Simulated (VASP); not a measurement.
Input of a VASP 6.6.1 run:

The input INCAR:

```
PREC = Accurate ; ENCUT = 500
EDIFF = 1E-7 ; ISMEAR = 0
SIGMA = 0.1 ; LREAL = F
LASPH = T ; NELM = 120
ALGO = Normal ; ISIF = 3
LWAVE = F ; LCHARG = F
GGA = PS ; IBRION = 2
NSW = 70 ; EDIFFG = -0.004
PSTRESS = 250.0 ; GGA_COMPAT = F
NELMIN = 4
```

The input KPOINTS:

```
regular mesh
0
Gamma
  12 12 4
```

The input POSCAR:

```
Te2Mo
1.0
    3.2918277321      0.0000000000      0.0000000000
   -1.6459138660      2.8508064409      0.0000000000
    0.0000000000      0.0000000000     12.6301640575
Te Mo
4 2
Direct
    0.3333333333      0.6666666667      0.6051472322
    0.6666666667      0.3333333333      0.1051472322
    0.3333333333      0.6666666667      0.8948527678
    0.6666666667      0.3333333333      0.3948527678
    0.3333333333      0.6666666667      0.2500000000
    0.6666666667      0.3333333333      0.7500000000
```

Potentials or basis: VASP PAW PBE potentials, release 64 (Te, Mo_sv).

The run is started by

```sh
$ cat potpaw_PBE.64/Te/POTCAR potpaw_PBE.64/Mo_sv/POTCAR > POTCAR
$ mpirun -np 1 vasp_std > vasp.out
```

Question: Estimate the relaxed volume.

Answer: 19.02 Å³/atom.

Question: Estimate the space group after relaxing (to 0.1 Å).

Answer: P6_3/mmc (No. 194).

Final structure:
```xyz
6
Lattice="3.2468 0.0000 0.0000 -1.6234 2.8118 0.0000 0.0000 0.0000 12.5011" Properties=species:S:1:pos:R:3 pbc="T T T"
Te    0.0000    1.8746    7.5414
Te    1.6234    0.9373    1.2909
Te    0.0000    1.8746   11.2103
Te    1.6234    0.9373    4.9597
Mo    0.0000    1.8746    3.1253
Mo    1.6234    0.9373    9.3759
```

Caveat: the cell is relaxed towards a set pressure, so the run minimises the enthalpy, not the energy; the PAW data sets were made with another functional, which shifts forces and pressure a little.

Time and hardware: the PBEsol cell relaxation behind this (6 atoms in its input) needed 30 min of wall time on one MPI rank of virtual AMD Turin. The host was shared with other jobs, which can slow a run.
